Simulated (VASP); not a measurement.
# Mn (P6_3/mmc) in VASP: further runs

Aim: see how the results for Mn move with the level of theory and the settings. Levels: LDA, PBEsol. Tasks: vibrations by perturbation theory, elastic constants.

Program: VASP 6.6.1. These are calculated values, not measurements. Logs are shortened: lines on timing, memory, paths and dates and some standing lists are left out, and cuts for length are marked.

## (1) The cell of the first run

It takes space group P6_3/mmc (No. 194, hexagonal). Conventional cell: a = 2.484 Å, b = 2.484 Å, c = 4.026 Å, α = 90.00°, β = 90.00°, γ = 120.00°. Within 3.3 Å of Mn (site symmetry -6m2) lie 12 Mn at 2.47 to 2.48 Å.

## (2) Vibrations by perturbation theory, LDA, collinear spin, ferromagnetic start

Input file INCAR:

```
PREC = Accurate
ENCUT = 520
EDIFF = 1E-8
ISMEAR = -1
SIGMA = 0.05
LREAL = F
LASPH = T
NELM = 150
ALGO = Normal
ISIF = 2
LWAVE = F
LCHARG = F
ISPIN = 2
MAGMOM = 4 4
LORBIT = 11
LMAXMIX = 4
NBANDS = 24
IBRION = 8
NSW = 1
```

Input file KPOINTS:

```
Automatic mesh
0
Gamma
  9 9 5
```

Input file POSCAR:

```
Mn
1.0
    2.4836457705      0.0000000000      0.0000000000
   -1.2418228853      2.1509003313      0.0000000000
    0.0000000000      0.0000000000      4.0261950000
Mn
2
Direct
    0.3333333333      0.6666666667      0.2500000000
    0.6666666667      0.3333333333      0.7500000000
```

Potentials or basis: VASP PAW LDA potentials, release 64 (Mn_pv).

The run is started by

```bash
> cat potpaw_LDA.64/Mn_pv/POTCAR > POTCAR
> mpirun -np 1 vasp_std > vasp.out
```

OUTCAR:

```text
PREC = Accurate
   ENCUT = 520
   EDIFF = 1E-8
   ISMEAR = -1
   LREAL = F
   LASPH = T
   NELM = 150
   ISIF = 2
   ISPIN = 2
   LORBIT = 11
   IBRION = 8
   NSW = 1

 ion  position               nearest neighbor table
   1  0.333  0.667  0.250-   2 2.47   2 2.47   2 2.47   2 2.47   2 2.47   2 2.47
   2  0.667  0.333  0.750-   1 2.47   1 2.47   1 2.47   1 2.47   1 2.47   1 2.47

  LATTYP: Found a hexagonal cell.
 ALAT       =     2.4836457705
 C/A-ratio  =     1.6210826229

  Lattice vectors:

 A1 = (   2.4836457705,   0.0000000000,   0.0000000000)
 A2 = (  -1.2418228853,   2.1509003313,   0.0000000000)
 A3 = (   0.0000000000,   0.0000000000,   4.0261950000)

Analysis of symmetry for initial positions (statically):
=====================================================================
 Subroutine PRICEL returns:
 Original cell was already a primitive cell.

 Routine SETGRP: Setting up the symmetry group for a
 hexagonal supercell.

 Subroutine GETGRP returns: Found 24 space group operations
 (whereof 12 operations were pure point group operations)
 out of a pool of 24 trial point group operations.

The static configuration has the point symmetry D_3d.
 The point group associated with its full space group is D_6h.

Analysis of symmetry for dynamics (positions and initial velocities):
=====================================================================
 Subroutine PRICEL returns:
 Original cell was already a primitive cell.

 Routine SETGRP: Setting up the symmetry group for a
 hexagonal supercell.

 Subroutine GETGRP returns: Found 24 space group operations
 (whereof 12 operations were pure point group operations)
 out of a pool of 24 trial point group operations.

The dynamic configuration has the point symmetry D_3d.
 The point group associated with its full space group is D_6h.

Analysis of structural, dynamic, and magnetic symmetry:
=====================================================================
 Subroutine PRICEL returns:
 Original cell was already a primitive cell.

 Routine SETGRP: Setting up the symmetry group for a
 hexagonal supercell.

 Subroutine GETGRP returns: Found 24 space group operations
 (whereof 12 operations were pure point group operations)
 out of a pool of 24 trial point group operations.

The overall configuration has the point symmetry D_3d.
 The point group associated with its full space group is D_6h.

 Subroutine INISYM returns: Found 24 space group operations
 (whereof 12 operations are pure point group operations),
 and found     1 'primitive' translations

----------------------------------------------------------------------------------------

                                     Primitive cell

  volume of cell :      21.5082

  direct lattice vectors                    reciprocal lattice vectors
     2.483645770  0.000000000  0.000000000     0.402633907  0.232460795  0.000000000
    -1.241822885  2.150900331  0.000000000     0.000000000  0.464921589  0.000000000
     0.000000000  0.000000000  4.026195000     0.000000000  0.000000000  0.248373464

  length of vectors
     2.483645770  2.483645771  4.026195000     0.464921589  0.464921589  0.248373464

  position of ions in fractional coordinates (direct lattice)
     0.333333333  0.666666667  0.250000000
     0.666666667  0.333333333  0.750000000

  ion indices of the primitive-cell ions
   primitive index   ion index
                 1           1
[... 110 lines left out ...]
--------------------------------------- Ionic step        1  -------------------------------------------

 number of electron      26.0000029 magnetization      -0.0001546

 number of electron      26.0000029 magnetization       0.0000093

 Free energy of the ion-electron system (eV)
  ---------------------------------------------------
  ext. energy  EPLUGINS =         0.00000000
  ---------------------------------------------------
  free energy    TOTEN  =       -20.21758814 eV

  energy without entropy =      -20.19536721  energy(sigma->0) =      -20.20647768

 E-fermi :  10.1299     XC(G=0): -14.3654

 val. band max:       10.0993544467   @ k =   0.3333   0.2222   0.4000
 cond. band min:      10.1371976577   @ k =   0.1111   0.0000   0.0000
 fundamental gap:      0.0378432110
 Fermi energy:        10.1298949179

 spin component 1

 k-point     1 :       0.0000    0.0000    0.0000
  band No.  band energies     occupation
      1     -37.7232      1.00000
      2     -37.0346      1.00000
      3     -37.0346      1.00000
      4     -36.9292      1.00000
      5     -36.9281      1.00000
      6     -36.9281      1.00000
[... 637 lines left out ...]
     23      28.5545      0.00000
     24      30.2472      0.00000

 [... further k-points ...]

 spin component 2

 k-point     1 :       0.0000    0.0000    0.0000
  band No.  band energies     occupation
      1     -37.7232      1.00000
      2     -37.0346      1.00000
      3     -37.0346      1.00000
      4     -36.9292      1.00000
      5     -36.9281      1.00000
      6     -36.9281      1.00000
[... 640 lines left out ...]
 [... further k-points ...]
[... 5 lines left out ...]
  --------------------------------------------------------------------------------------
  -------------------------------------------------------------------------------------
  Total       -2.4632471     -2.4632471     -2.7699540      0.0000000      0.0000000      0.0000000
  in kB     -183.4905985   -183.4905985   -206.3376067      0.0000000      0.0000000      0.0000000
  external PRESSURE =    -191.1062679 kB  Pullay stress =       0.0000000 kB

 VOLUME and BASIS-vectors are now :
 -----------------------------------------------------------------------------
  energy-cutoff  :      520.00
  volume of cell :       21.51
      direct lattice vectors                 reciprocal lattice vectors
     2.483645770  0.000000000  0.000000000     0.402633907  0.232460795  0.000000000
    -1.241822885  2.150900331  0.000000000     0.000000000  0.464921589  0.000000000
     0.000000000  0.000000000  4.026195000     0.000000000  0.000000000  0.248373464

 POSITION                                       TOTAL-FORCE (eV/Angst)
 -----------------------------------------------------------------------------------
     -0.00000      1.43393      1.00655        -0.000000     -0.000000      0.000000
      1.24182      0.71697      3.01965         0.000000      0.000000      0.000000
 -----------------------------------------------------------------------------------
    total drift:                               -0.000000      0.000000     -0.000000

  FREE ENERGIE OF THE ION-ELECTRON SYSTEM (eV)
  ---------------------------------------------------
  free  energy   TOTEN  =       -20.2175881438 eV

  energy  without entropy=      -20.1953672124  energy(sigma->0) =      -20.20647768

[... ionic steps 2 to 3 ...]

--------------------------------------- Ionic step        4  -------------------------------------------

------------------------ aborting loop because EDIFF is reached ----------------------------------------

[... ionic steps 5 to 5 ...]

--------------------------------------- Ionic step        6  -------------------------------------------

 Free energy of the ion-electron system (eV)
  ---------------------------------------------------
  ---------------------------------------------------
  free energy    TOTEN  =        -0.74143855 eV

  energy without entropy =       -0.74143855

------------------------ aborting loop because EDIFF is reached ----------------------------------------

 INTERNAL STRAIN TENSOR  FOR ION    1  DIRECTION 3   (eV/Angst):
 -----------------------------------------------------------------------------
     0.00337 -0.00000 -0.00000
     0.00000  0.00337 -0.00000
     0.00000 -0.00000 -0.00443

 INTERNAL STRAIN TENSOR FOR ION    2 for displacements in x,y,z  (eV/Angst):
          X           Y           Z          XY          YZ          ZX
  --------------------------------------------------------------------------------
  x    -0.00000     0.00000    -0.00000     1.58799     0.00000     0.00000
  y     1.58799    -1.58799     0.00000     0.00000     0.00000     0.00000
  z     0.00000     0.00000     0.00000     0.00000     0.00000    -0.00000

 SECOND DERIVATIVES (NOT SYMMETRIZED)
 ------------------------------------
               1X          1Y          1Z          2X          2Y          2Z
  1X    -2.035602    0.000000    0.000000    2.035602   -0.000000    0.000000
  1Y     0.000000   -2.035602    0.000000   -0.000000    2.035602    0.000000
  1Z     0.000000    0.000000   -1.453550    0.000000    0.000000    1.453550
  2X     2.035602   -0.000000    0.000000   -2.035602    0.000000    0.000000
  2Y    -0.000000    2.035602    0.000000    0.000000   -2.035602    0.000000
  2Z     0.000000    0.000000    1.453550    0.000000    0.000000   -1.453550

 Eigenvectors and eigenvalues of the dynamical matrix
 ----------------------------------------------------

   1 f  =    4.255747 THz    26.739644 2PiTHz  141.956424 cm-1    17.600345 meV
             X         Y         Z           dx          dy          dz
     -0.000000  1.433934  1.006549     0.286877   -0.646299    0.000000
      1.241823  0.716967  3.019646    -0.286877    0.646299    0.000000
[... 21 lines left out ...]
   6 f  =    0.000000 THz     0.000000 2PiTHz    0.000001 cm-1     0.000000 meV
             X         Y         Z           dx          dy          dz
     -0.000000  1.433934  1.006549     0.688668   -0.160424    0.000000
      1.241823  0.716967  3.019646     0.688668   -0.160424    0.000000

--------------------------------------------------------------------------------------------------------

 ELASTIC MODULI CONTR FROM IONIC RELAXATION (kBar)
 Direction    XX          YY          ZZ          XY          YZ          ZX
 --------------------------------------------------------------------------------
 XX         -92.2803     92.2803     -0.0000      0.0000     -0.0000      0.0000
 YY          92.2803    -92.2803      0.0000      0.0000     -0.0000      0.0000
 ZZ          -0.0000      0.0000     -0.0000      0.0000     -0.0000      0.0000
 XY           0.0000      0.0000      0.0000    -92.2803     -0.0000      0.0000
 YZ          -0.0000     -0.0000     -0.0000     -0.0000     -0.0000      0.0000
 ZX           0.0000      0.0000      0.0000      0.0000      0.0000     -0.0000
 --------------------------------------------------------------------------------

 total charge

# of ion       s       p       d       tot
------------------------------------------
    1        0.427   6.397   5.172  11.996
    2        0.427   6.397   5.172  11.996
--------------------------------------------------
tot          0.854  12.794  10.344  23.991

 magnetization (x)

# of ion       s       p       d       tot
------------------------------------------
    1        0.000   0.000   0.000   0.000
    2        0.000   0.000   0.000   0.000
--------------------------------------------------
tot          0.000   0.000   0.000   0.000
```

Wall time 4.1 min (1 thread of AMD EPYC 7R13 (Zen 3), shared host); peak memory 0.28 GiB.

Results:

```
Net moment                                            : 0.00 μB per cell
Valence electrons inside the program's atomic spheres : Mn 12.00
Highest phonon frequency at Γ                         : 142 cm⁻¹
```

Phonon frequencies in cm⁻¹ (negative: imaginary):
| q point | frequencies |
| --- | --- |
| (0.000, 0.000, 0.000) | 0 0 0 120 142 142 |

Caveat: the cell wasn't relaxed at this level first, which shifts response properties; the starting moments collapsed, and a magnetic state may lie lower.

## (3) Elastic constants, PBEsol, collinear spin, ferromagnetic start

Input file INCAR:

```
SYSTEM = Mn
PREC     = Accurate       ! precision mode
ENCUT    = 500            ! plane-wave cutoff, eV
EDIFF    = 1E-8           ! SCF threshold, eV
ISMEAR   = -1             ! smearing method
SIGMA    = 0.05           ! smearing width, eV
LREAL    = .FALSE.        ! projectors in reciprocal space
LASPH    = .TRUE.         ! aspherical terms in the spheres
NELM     = 200            ! most SCF steps
ALGO     = Normal         ! electronic algorithm
ISIF     = 3              ! what is computed and relaxed
LWAVE    = .FALSE.        ! write WAVECAR
LCHARG   = .TRUE.         ! write CHGCAR
ISPIN    = 2              ! spin polarisation
MAGMOM   = 4 4            ! initial moments
LORBIT   = 11             ! projections on sites
LMAXMIX  = 4              ! l up to which the mixer works
GGA      = PS             ! functional
NBANDS   = 24             ! bands
IBRION   = 6              ! ionic algorithm
NFREE    = 2            
POTIM    = 0.015          ! step
NSW      = 1              ! ionic steps
GGA_COMPAT= .FALSE.
```

Input file KPOINTS:

```
regular mesh
0
G
  9 9 5
  0 0 0
```

POSCAR is that of step 2.

Potentials or basis: VASP PAW PBE potentials, release 64 (Mn_pv).

The run is started by

```bash
> cat potpaw_PBE.64/Mn_pv/POTCAR > POTCAR
> mpirun -np 1 vasp_std > vasp.out
```

OUTCAR:

```text
SYSTEM = Mn
   PREC = Accurate
   ENCUT = 500
   EDIFF = 1E-8
   ISMEAR = -1
   LREAL = .FALSE.
   LASPH = .TRUE.
   NELM = 200
   ISIF = 3
   ISPIN = 2
   LORBIT = 11
   GGA = PS
   IBRION = 6
   NFREE = 2
   POTIM = 0.015
   NSW = 1

 ion  position               nearest neighbor table
   1  0.333  0.667  0.250-   2 2.47   2 2.47   2 2.47   2 2.47   2 2.47   2 2.47
   2  0.667  0.333  0.750-   1 2.47   1 2.47   1 2.47   1 2.47   1 2.47   1 2.47

[... 3125 lines left out ...]
 XX         -52.3836     52.3836     -0.0000      0.0000     -0.0000     -0.0000
 YY          52.3836    -52.3836      0.0000      0.0000      0.0000      0.0000
 ZZ          -0.0000      0.0000     -0.0000      0.0000      0.0000      0.0000
 XY           0.0000      0.0000      0.0000    -52.3836      0.0000      0.0000
 YZ          -0.0000      0.0000      0.0000      0.0000     -0.0000     -0.0000
 ZX          -0.0000      0.0000      0.0000      0.0000     -0.0000     -0.0000
 --------------------------------------------------------------------------------

 TOTAL ELASTIC MODULI (kBar)
 Direction    XX          YY          ZZ          XY          YZ          ZX
 --------------------------------------------------------------------------------
 XX        4736.7247   2113.9664   1338.7068     -0.0000     -0.0000      0.0000
 YY        2113.9664   4736.7247   1338.7068     -0.0000     -0.0000      0.0000
 ZZ        1338.7068   1338.7068   5472.7914     -0.0000      0.0000      0.0000
 XY          -0.0000     -0.0000     -0.0000   1311.3791      0.0000     -0.0000
 YZ          -0.0000      0.0000     -0.0000      0.0000   1239.3333     -0.0000
 ZX          -0.0000      0.0000     -0.0000     -0.0000     -0.0000   1239.3329
 --------------------------------------------------------------------------------

 total charge

# of ion       s       p       d       tot
------------------------------------------
    1        0.429   6.405   5.151  11.986
    2        0.429   6.405   5.151  11.986
--------------------------------------------------
tot          0.858  12.810  10.303  23.971

 magnetization (x)

# of ion       s       p       d       tot
------------------------------------------
    1       -0.000  -0.000  -0.000  -0.000
    2       -0.000  -0.000  -0.000  -0.000
--------------------------------------------------
tot         -0.000  -0.000  -0.000  -0.000
```

Run time: 11 min. Hardware: 1 thread of Intel Xeon 6975P-C, shared host; peak memory 0.3 GiB.

Results:

- Net moment: 0.00 μB per cell
- Valence electrons inside the program's atomic spheres: Mn 11.99
- Voigt bulk modulus: 261 GPa
- Highest phonon frequency at Γ: 149 cm⁻¹

Phonon frequencies in cm⁻¹ (negative: imaginary):
```csv
q point,frequencies
"(0.000, 0.000, 0.000)",0 0 0 142 142 149
```

Elastic tensor in Voigt notation (GPa, in the Cartesian axes of the cell as first typed):
```
463 200 122   0   0   0
200 463 122   0   0   0
122 122 534   0   0   0
  0   0   0 124   0   0
  0   0   0   0 124   0
  0   0   0   0   0 131
```

Clamped-ion elastic tensor (GPa):
```
468 195 122   0   0   0
195 468 122   0   0   0
122 122 534   0   0   0
  0   0   0 124   0   0
  0   0   0   0 124   0
  0   0   0   0   0 136
```

Pressure term: the pressures along x, y and z are −11.0, −11.0 and −13.0 GPa, from OUTCAR's first "in kB" line. That line isn't among those quoted here. With IBRION = 6, VASP's tables follow a convention in which the nine constants of the upper-left block (C11, C12, …, C33) lack the cell's pressure, while stability, moduli and sound speeds follow from the slopes of stress against strain, which include it. So each of those nine had the mean of the pressures along its two axes added, and the others, such as C44, are unchanged. For a stress that isn't hydrostatic this is approximate, and the constants may still be off by about 1.9 GPa. That makes C11 463 GPa in place of 474, and the Voigt bulk modulus 261 GPa in place of 273. The table in the OUTCAR excerpt is as VASP printed it.

Caveat: the cell is under stress, which shifts elastic constants; the starting moments collapsed, and a magnetic state may lie lower; the PAW data sets were made with another functional, which shifts forces and pressure a little.
